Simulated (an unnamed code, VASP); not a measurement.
**One calculation of TaVN2, two programs**

File INCAR:

```
PREC     = Accurate       # precision mode
ENCUT    = 520            # plane-wave cutoff, eV
EDIFF    = 1E-6           # SCF threshold, eV
ISMEAR   = -1             # smearing method
SIGMA    = 0.05           # smearing width, eV
LREAL    = F              # projectors in reciprocal space
LASPH    = T              # aspherical terms in the spheres
NELM     = 150            # most SCF steps
ALGO     = Normal         # electronic algorithm
ISIF     = 2              # what is computed and relaxed
LWAVE    = F              # write WAVECAR
LCHARG   = T              # write CHGCAR
ISPIN    = 2              # spin polarisation
MAGMOM   = 0 2 0 0        # initial moments
LORBIT   = 11             # projections on sites
LMAXMIX  = 4              # l up to which the mixer works
LELF     = T              # ELF
LVHAR    = T            
NBANDS   = 29             # bands
```

The input KPOINTS:

```
regular mesh
0
Gamma
  9 9 6
```

The input POSCAR:

```
TaVN2
1.0
    3.1096834999      0.0000000000      0.0000000000
    0.0000000000      3.1096834999      0.0000000000
    0.0000000000      0.0000000000      4.3803199011
Ta V N
1 1 2
Direct
    0.0000000000      0.0000000000      0.0000000000
    0.5000000000      0.5000000000      0.5000000000
    0.5000000000      0.5000000000      0.0000000000
    0.0000000000      0.0000000000      0.5000000000
```

Contents of input.yaml:

```yaml
crystal:
  lattice:
    - [3.1096834999, 0.0, 0.0]
    - [0.0, 3.1096834999, 0.0]
    - [0.0, 0.0, 4.3803199011]
  atoms:
    - { symbol: Ta, position: [0.0, 0.0, 0.0] }
    - { symbol: V, position: [0.5, 0.5, 0.5], spin: 2.0 }
    - { symbol: "N", position: [0.5, 0.5, 0.0] }
    - { symbol: "N", position: [0.0, 0.0, 0.5] }
hamiltonian:
  xc: lda
  pseudopotentials: { kind: paw }
magnetization:
  spin_polarized: true
kpoints:
  mp_grid: { grid: [9, 9, 6] }
scf:
  occupations: { method: fermi_dirac, width: 0.05 }
output:
  forces: true
  stress: true
  eigenvalues: true
```

Alike in both runs: task single point; functional LDA; k mesh 9 × 9 × 6; occupations fermi-dirac, width 0.05 eV; collinear spin.

|  | VASP | unnamed code |
| --- | --- | --- |
| version | VASP 6.6.1 | unnamed code |
| potentials or method | VASP PAW LDA potentials, release 64 (Ta_pv, V_sv, N) | unnamed-code PAW |
| plane-wave cutoff (eV) | 520 | 420 |
| valence electrons in the cell | 34 | 36 |

|  | VASP | unnamed code | unnamed code less VASP |
| --- | --- | --- | --- |
| gap on the k mesh at the Fermi level (eV) | none | none | - |
| net moment per atom (μB) | 0.00 | 0.21 | +0.208 |
| size of the moment on the site where the two differ most (μB) | 0.00 | 0.69 | +0.693 |

The net moments are unlike, so the other rows may belong to different states. LDA's correlation is that of Perdew and Zunger in VASP and of Perdew and Wang (1992) in the unnamed code. Site moments also hang on the region over which each program counts them. A gap of «none» marks a metal or a gap that the smearing closes. VASP's potentials hold 34 valence electrons a cell and the unnamed code's 36, so a difference there can come from the potentials and not from the codes.

Spin-orbit coupling is off throughout.

Run times:

|  | VASP | unnamed code |
| --- | --- | --- |
| wall time | not given | 6.7 s |
| run on | 1 core | 2 threads |
| processor | Intel Xeon 8259CL | Intel Xeon Platinum 8375C (Ice Lake) |
| launch command | `mpirun -np 1 vasp_std > vasp.out` | `dft run input.yaml --threads 2 --pin off --max-ram 5632MiB --backend cpu --events-out ev --progress --plain --runs-dir out` |

Each run was timed once on a shared host, so it is rough. A run may also have computed things that aren't shown. The unnamed code was a development build.
